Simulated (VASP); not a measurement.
The system is La3Hf.

```xyz
4
Lattice="4.9640 0.0000 0.0000 0.0000 4.9640 0.0000 0.0000 0.0000 4.9640" Properties=species:S:1:pos:R:3 pbc="T T T"
Hf    0.0000    0.0000    0.0000
La    0.0000    2.4820    2.4820
La    2.4820    0.0000    2.4820
La    2.4820    2.4820    0.0000
```

Base run:

```yaml
Program: VASP 6.6.1
Functional: PBE
Potentials_or_basis: VASP PAW PBE potentials, release 64 (Hf_pv, La)
Cutoff: 500 eV
k_mesh: 4 × 4 × 4
Occupations: methfessel-paxton, width 0.0342 eV
Spin: no spin polarisation
```

Its results: band gap on the k mesh zero (an odd number of electrons rules out a gap without spin polarisation); pressure 2.1 GPa.

Task: The run is repeated on the same cell with these changes: hubbard terms from none to Hf d U = 2.0 eV. What comes out?

Result: Band gap on the k mesh zero (an odd number of electrons rules out a gap without spin polarisation); pressure 2.9 GPa.

Caveats: spin-orbit coupling is left out, which moves the levels of the heavy elements; U without spin polarisation on a metal has little footing (at least some runs); the U is typed as a test and isn't derived for this compound (at least some runs).

Wall times with 4 atoms in the input: PBE+U single point, 47 s; PBE single point, 50 s. They ran on one MPI rank of Intel Xeon 8481C. Launch command: `mpirun -np 1 vasp_std > vasp.out`. The times give a sense of scale, and aren't a controlled comparison. The hosts were shared, so the times are rough.
